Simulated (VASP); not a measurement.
Input of a VASP 6.6.1 run:

Contents of INCAR:

```
  ALGO = Normal
  DIPOL = 0.5 0.5 0.500
  EDIFF = 1E-6
  ENCUT = 400
  GGA = PE
  GGA_COMPAT = False
  IDIPOL = 3
  ISIF = 2
  ISMEAR = 1
  LASPH = True
  LCHARG = True
  LDIPOL = True
  LELF = True
  LREAL = False
  LVACPOTAV = True
  LVHAR = True
  LWAVE = False
  NBANDS = 40
  NELM = 120
  NELMDL = -8
  PREC = Accurate
  SIGMA = 0.1
```

Contents of KPOINTS:

```
k-points
0
Gamma
  6 6 1
```

File POSCAR:

```
Al14Ag
1.0
    4.2859434061      2.4744905793      0.0000000000
   -4.2859434061      2.4744905793      0.0000000000
    0.0000000000      0.0000000000     21.3318960504
Al Ag
14 1
Direct
   -0.0004577539      0.0000000000      0.2766822346
    0.3337910872      0.6671244205      0.2766822346
    0.6666666667      0.3328755795      0.2766822346
    0.3325923620      1.0000000000      0.3889736763
    0.6666666667      0.6659256954      0.3889736763
    0.0007409713      0.3340743046      0.3889736763
    0.0000000000      0.6666666667      0.4999988870
    0.3333333333      0.3333333333      0.4999988870
    0.0007415907      0.0000000000      0.6110239738
    0.3325917426      0.6659250760      0.6110239738
    0.6666666667      0.3340749240      0.6110239738
    0.3337907637      1.0000000000      0.7233164053
    0.6666666667      0.6671240970      0.7233164053
   -0.0004574303      0.3328759030      0.7233164053
    0.6666666667      1.0000000000      0.4999992201
```

Potentials or basis: VASP PAW PBE potentials, release 64 (Al, Ag).

Run with:

```sh
$ cat potpaw_PBE.64/Al/POTCAR potpaw_PBE.64/Ag/POTCAR > POTCAR
$ mpirun -np 1 vasp_std > vasp.out
```

Predict the largest force.

0.016 eV/Å.

What does it give for the band gap on the k mesh?

Zero (an odd number of electrons rules out a gap without spin polarisation).

Forces in eV/Å, atoms in the order of the input:
```
Al   0.002  0.001 -0.014
Al   0.000 -0.002 -0.014
Al  -0.002  0.001 -0.014
Al   0.000  0.000  0.016
Al   0.000  0.000  0.016
Al   0.000  0.000  0.016
Al   0.000  0.000  0.000
Al   0.000  0.000  0.000
Al   0.000  0.000 -0.016
Al   0.000  0.000 -0.016
Al   0.000  0.000 -0.016
Al  -0.002 -0.001  0.014
Al   0.002 -0.001  0.014
Al   0.000  0.002  0.014
Ag   0.000  0.000  0.000
```

Run time: the PBE single point behind this (15 atoms in its input) needed 2.2 min of wall time on one MPI rank of Intel Xeon 8481C. The host was shared with other jobs.
